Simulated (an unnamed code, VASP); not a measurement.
# Two plane-wave programs on K

The input INCAR:

```
PREC = Accurate ; ENCUT = 520
EDIFF = 1E-6 ; ISMEAR = 0
SIGMA = 0.1 ; LREAL = False
LASPH = True ; NELM = 60
ALGO = Fast ; ISIF = 2
LWAVE = False ; LCHARG = False
GGA = PS ; NBANDS = 10
```

The input KPOINTS:

```
Automatic mesh
0
Gamma
  4 4 4
```

Contents of POSCAR:

```
K
1.0
    4.3112069062      0.0000000000      0.0000000000
    0.0000000000      4.3112069062      0.0000000000
    0.0000000000      0.0000000000      4.3112069062
K
1
Direct
    0.0000000000      0.0000000000      0.0000000000
```

Input for the unnamed code:

```yaml
crystal:
  lattice:
    - [4.3112069062, 0.0, 0.0]
    - [0.0, 4.3112069062, 0.0]
    - [0.0, 0.0, 4.3112069062]
  atoms:
    - { symbol: K, position: [0.0, 0.0, 0.0] }
basis:
  ecutwfc: 420
kpoints:
  mp_grid: { grid: [4, 4, 4] }
hamiltonian:
  xc: pbesol
scf:
  occupations: { method: gaussian, width: 0.1 }
  lower_state_search: "off"
output:
  forces: true
  stress: true
  eigenvalues: true
```

Alike in both runs: task single point; functional PBEsol; k mesh 4 × 4 × 4; occupations gaussian, width 0.1 eV; no spin polarisation.

```csv
,VASP,unnamed code
version,VASP 6.6.1,unnamed code
potentials or method,"VASP PAW PBE potentials, release 64 (K_sv)","scalar-relativistic, plane waves, PAW"
plane-wave cutoff (eV),520,420
valence electrons in the cell,9,9
```

|  | VASP | unnamed code | unnamed code less VASP |
| --- | --- | --- | --- |
| gap on the k mesh at the Fermi level (eV) | none | none | - |
| pressure (GPa) | -0.2 | -0.2 | 0.00 |

VASP's potentials were made for PBE, not for PBEsol. A gap of «none» marks a metal or a gap that the smearing closes.

The k mesh is coarse, so the values compare programs but aren't converged.
